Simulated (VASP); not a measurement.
# Ba (P6/mmm) in VASP: notebook, part 3 of 3

VASP 6.6.1. Earlier steps stand in the parts before.

## (5) Single point, PBEsol

File INCAR:

```
PREC     = Accurate       # precision mode
ENCUT    = 520            # plane-wave cutoff, eV
EDIFF    = 1E-6           # SCF threshold, eV
ISMEAR   = 0              # smearing method
SIGMA    = 0.15           # smearing width, eV
LREAL    = F              # projectors in reciprocal space
LASPH    = T              # aspherical terms in the spheres
NELM     = 80             # most SCF steps
ALGO     = Fast           # electronic algorithm
ISIF     = 2              # what is computed and relaxed
LWAVE    = F              # write WAVECAR
LCHARG   = T              # write CHGCAR
GGA      = PS             # functional
LELF     = T              # ELF
LVHAR    = T            
NBANDS   = 17             # bands
```

File KPOINTS:

```
Automatic mesh
0
Gamma
  9 9 14
```

File POSCAR:

```
Ba
1.0
    7.5362847984      0.0000000000      0.0000000000
   -3.7681423993      6.5266140856      0.0000000000
    0.0000000000      0.0000000000      3.3690132324
Ba
2
Direct
    0.3333333333      0.6666666667      0.5000000000
    0.6666666667      0.3333333333      0.5000000000
```

Potentials or basis: VASP PAW PBE potentials, release 64 (Ba_sv).

On the command line:

```
cat potpaw_PBE.64/Ba_sv/POTCAR > POTCAR
mpirun -np 1 vasp_std > vasp.out
```

OUTCAR:

```text
PREC = Accurate
   ENCUT = 520
   EDIFF = 1E-6
   ISMEAR = 0
   LREAL = F
   LASPH = T
   NELM = 80
   ISIF = 2
   GGA = PS

 ion  position               nearest neighbor table
   1  0.333  0.667  0.500-   2 4.35   2 4.35   2 4.35
   2  0.667  0.333  0.500-   1 4.35   1 4.35   1 4.35

  LATTYP: Found a hexagonal cell.
 ALAT       =     7.5362847984
 C/A-ratio  =     0.4470390016

  Lattice vectors:

 A1 = (   7.5362847984,   0.0000000000,   0.0000000000)
 A2 = (  -3.7681423993,   6.5266140856,   0.0000000000)
 A3 = (   0.0000000000,   0.0000000000,   3.3690132324)

Analysis of symmetry for initial positions (statically):
=====================================================================
 Subroutine PRICEL returns:
 Original cell was already a primitive cell.

 Routine SETGRP: Setting up the symmetry group for a
 hexagonal supercell.

 Subroutine GETGRP returns: Found 24 space group operations
 (whereof 24 operations were pure point group operations)
 out of a pool of 24 trial point group operations.
[... 160 lines left out ...]
  free energy    TOTEN  =        -2.39150861 eV

  energy without entropy =       -2.32579067  energy(sigma->0) =       -2.35864964

 E-fermi :   0.4209     XC(G=0):  -6.3387

 val. band max:        0.4087725591   @ k =   0.3333   0.3333   0.1429
 cond. band min:       0.4221138516   @ k =   0.3333   0.1111   0.2857
 fundamental gap:      0.0133412925
 Fermi energy:         0.4208625984

 k-point     1 :       0.0000    0.0000    0.0000
  band No.  band energies     occupation
      1     -28.8143      2.00000
      2     -28.7855      2.00000
      3     -14.0751      2.00000
      4     -14.0751      2.00000
      5     -13.8563      2.00000
      6     -13.8563      2.00000
[... 457 lines left out ...]
      4     -13.9519      2.00000
      5     -13.9519      2.00000
      6     -13.8144      2.00000
[... 9 lines left out ...]
     16       1.9224      0.00000
     17       3.8743      0.00000

 [... further k-points ...]

------------------------ aborting loop because EDIFF is reached ----------------------------------------

  FORCE on cell =-STRESS in cart. coord.  units (eV):
  Direction    XX          YY          ZZ          XY          YZ          ZX
  --------------------------------------------------------------------------------------
  -------------------------------------------------------------------------------------
  Total       -1.3209515     -1.3209515      4.4096400      0.0000000      0.0000000     -0.0000000
  in kB      -12.7717231    -12.7717231     42.6349509      0.0000000      0.0000000     -0.0000000
  external PRESSURE =       5.6971682 kB  Pullay stress =       0.0000000 kB

 VOLUME and BASIS-vectors are now :
 -----------------------------------------------------------------------------
  energy-cutoff  :      520.00
  volume of cell :      165.71
      direct lattice vectors                 reciprocal lattice vectors
     7.536284798  0.000000000  0.000000000     0.132691376  0.076609402  0.000000000
    -3.768142399  6.526614086  0.000000000     0.000000000  0.153218803  0.000000000
     0.000000000  0.000000000  3.369013232     0.000000000  0.000000000  0.296822818

 POSITION                                       TOTAL-FORCE (eV/Angst)
 -----------------------------------------------------------------------------------
     -0.00000      4.35108      1.68451         0.000000     -0.000000      0.000000
      3.76814      2.17554      1.68451        -0.000000      0.000000     -0.000000
 -----------------------------------------------------------------------------------
    total drift:                                0.000000     -0.000000      0.000000

  FREE ENERGIE OF THE ION-ELECTRON SYSTEM (eV)
  ---------------------------------------------------
  free  energy   TOTEN  =        -2.3915086122 eV

  energy  without entropy=       -2.3257906714  energy(sigma->0) =       -2.35864964
```

OSZICAR:

```text
N       E                     dE             d eps       ncg     rms          rms(c)
DAV:   1     0.163000712136E+03    0.16300E+03   -0.78589E+03  3264   0.920E+02
DAV:   2     0.102923619012E+02   -0.15271E+03   -0.14886E+03  5102   0.189E+02
DAV:   3    -0.229456305645E+01   -0.12587E+02   -0.12418E+02  4348   0.612E+01
DAV:   4    -0.280201877353E+01   -0.50746E+00   -0.50605E+00  5158   0.864E+00
DAV:   5    -0.280908173618E+01   -0.70630E-02   -0.70576E-02  4443   0.104E+00    0.404E+00
RMM:   6    -0.246614139522E+01    0.34294E+00   -0.19210E-01  3503   0.209E+00    0.199E+00
RMM:   7    -0.239334455958E+01    0.72797E-01   -0.19410E-01  4047   0.187E+00    0.531E-01
RMM:   8    -0.239160819501E+01    0.17364E-02   -0.31320E-02  4442   0.846E-01    0.208E-01
RMM:   9    -0.239119365859E+01    0.41454E-03   -0.10565E-02  4929   0.362E-01    0.757E-02
RMM:  10    -0.239143958079E+01   -0.24592E-03   -0.14721E-03  4851   0.146E-01    0.579E-02
RMM:  11    -0.239148574457E+01   -0.46164E-04   -0.50180E-04  4740   0.736E-02    0.207E-02
RMM:  12    -0.239149907792E+01   -0.13333E-04   -0.17152E-04  5171   0.324E-02    0.133E-02
RMM:  13    -0.239150537271E+01   -0.62948E-05   -0.50237E-05  5006   0.230E-02    0.232E-03
RMM:  14    -0.239150783282E+01   -0.24601E-05   -0.24002E-05  4029   0.977E-03    0.249E-03
RMM:  15    -0.239150861220E+01   -0.77938E-06   -0.67845E-06  3679   0.588E-03
   1 F= -.23915086E+01 E0= -.23586496E+01  d E =-.657179E-01
```

Wall time 9.7 min (1 thread of Oxide Virtual Turin-like, shared host); peak memory 0.4 GiB.

What came out:

```yaml
Free_energy: -2.3915 eV
Pressure: 0.6 GPa
Band_gap_on_the_k_mesh: zero (bands 10 and 11 overlap by 0.90 eV)
```

Caveat: the stress differs along the axes, from -1 to 4 GPa; the PAW data sets were made with another functional, which shifts forces and pressure a little; spin-orbit coupling is left out, which moves the levels of the heavy elements.

## (6) The runs side by side

| cell | gap on the mesh (eV) | pressure (GPa) |
| --- | --- | --- |
| a = 6.777, b = 6.777, c = 4.166 Å, angles 90.0, 90.0, 120.0°, 2 atoms | none | -0.2 |
| a = 7.092, b = 7.092, c = 3.804 Å, angles 90.0, 90.0, 120.0°, 2 atoms | none | -0.1 |
| a = 6.883, b = 6.883, c = 4.039 Å, angles 90.0, 90.0, 120.0°, 2 atoms | none | -0.2 |
| a = 7.536, b = 7.536, c = 3.369 Å, angles 90.0, 90.0, 120.0°, 2 atoms | none | 0.6 |

Alike in all rows: task single point; level PBEsol; potentials or basis VASP PAW PBE potentials, release 64 (Ba_sv); no spin polarisation; k mesh 9 × 9 × 14; cutoff (eV) 520; smearing gaussian 0.15 eV.

Caveats: the PAW data sets were made with another functional, which shifts forces and pressure a little; spin-orbit coupling is left out, which moves the levels of the heavy elements; the stress differs along the axes, from -1 to 4 GPa (at least some runs).

Absolute energies hang on the potentials; compare differences alone.
